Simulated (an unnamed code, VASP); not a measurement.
## Two plane-wave programs on HfNb3O3

File INCAR:

```
SYSTEM = HfNb3O3
PREC     = Accurate       ! precision mode
ENCUT    = 520            ! plane-wave cutoff, eV
EDIFF    = 1E-6           ! SCF threshold, eV
ISMEAR   = 0              ! smearing method
SIGMA    = 0.2            ! smearing width, eV
LREAL    = .FALSE.        ! projectors in reciprocal space
LASPH    = .TRUE.         ! aspherical terms in the spheres
NELM     = 80             ! most SCF steps
ALGO     = Normal         ! electronic algorithm
ISIF     = 2              ! what is computed and relaxed
LWAVE    = .FALSE.        ! write WAVECAR
LCHARG   = .FALSE.        ! write CHGCAR
GGA      = PE             ! functional
NBANDS   = 42             ! bands
```

The input KPOINTS:

```
regular mesh
0
G
  6 6 6
  0 0 0
```

The input POSCAR:

```
HfNb3O3
1.0
   -3.3973492110      3.3932556436     -0.0069747761
   -3.3973492110     -3.3932556436     -0.0069747761
   -3.3625119559      0.0000000000      4.4998147688
Hf Nb O
1 3 3
Direct
    0.8793416013      0.8793416013      0.0373269506
    0.5393210381      0.5393210381      0.8885796479
    0.1899058036      0.7666345352      0.4672371641
    0.7666345352      0.1899058036      0.4672371641
    0.3211690070      0.9089849893      0.7163282906
    0.9089849893      0.3211690070      0.7163282906
    0.1408910454      0.1408910454      0.1348544225
```

Input for the unnamed code:

```yaml
crystal:
  lattice:
    - [-3.397349211, 3.3932556436, -0.0069747761]
    - [-3.397349211, -3.3932556436, -0.0069747761]
    - [-3.3625119559, 0.0, 4.4998147688]
  atoms:
    - { symbol: Hf, position: [0.8793416013, 0.8793416013, 0.0373269506] }
    - { symbol: Nb, position: [0.5393210381, 0.5393210381, 0.8885796479] }
    - { symbol: Nb, position: [0.1899058036, 0.7666345352, 0.4672371641] }
    - { symbol: Nb, position: [0.7666345352, 0.1899058036, 0.4672371641] }
    - { symbol: O, position: [0.321169007, 0.9089849893, 0.7163282906] }
    - { symbol: O, position: [0.9089849893, 0.321169007, 0.7163282906] }
    - { symbol: O, position: [0.1408910454, 0.1408910454, 0.1348544225] }
basis:
  ecutwfc: 420
kpoints:
  mp_grid: { grid: [6, 6, 6] }
hamiltonian:
  xc: pbe
scf:
  occupations: { method: gaussian, width: 0.2 }
  lower_state_search: "off"
output:
  forces: true
  stress: true
  eigenvalues: true
```

Alike in both runs: task single point; functional PBE; k mesh 6 × 6 × 6; occupations gaussian, width 0.2 eV; no spin polarisation.

```csv
,VASP,unnamed code
version,VASP 6.6.1,unnamed code
potentials or method,"VASP PAW PBE potentials, release 64 (Hf_pv, Nb_sv, O)","scalar-relativistic, plane waves, PAW"
plane-wave cutoff (eV),520,420
valence electrons in the cell,67,83
```

VASP gave:

```
gap on the k mesh at the Fermi level (eV)                     : none
pressure (GPa)                                                : -0.7
traceless stress, the component that is largest in VASP (GPa) : -0.11
rms of the force components (eV/Å)                            : 0.053
```

Task: What did the unnamed code give for the same quantities?

Result: gap on the k mesh at the Fermi level (eV): none; pressure (GPa): 0.0; traceless stress, the component that is largest in VASP (GPa): -0.03; rms of the force components (eV/Å): 0.017.

Atom by atom the forces differ by 0.054 eV/Å (rms over components). A gap of «none» marks a metal or a gap that the smearing closes. With one functional, cell and mesh, what is left measures potentials, basis and numerics. VASP's potentials hold 67 valence electrons a cell and the unnamed code's 83, so a difference there can come from the potentials and not from the codes.

Neither program's run includes spin-orbit coupling.

Time and hardware:

|  | unnamed code | VASP |
| --- | --- | --- |
| wall time | 27 s | not given |
| run on | 1 thread | 1 core |
| processor | Intel Xeon at 2.7 GHz | Intel Xeon Platinum 8488C (Sapphire Rapids) |
| launch command | `dft run input.yaml --threads 1 --pin off --max-ram 2560MiB --backend cpu --events-out ev --progress --plain --runs-dir out` | `mpirun -np 1 vasp_std > vasp.out` |

Each run was timed once on a host shared with other jobs, which can slow it. A time includes anything else that the run computed. The unnamed code was a development build. These times show the scale of the cost.
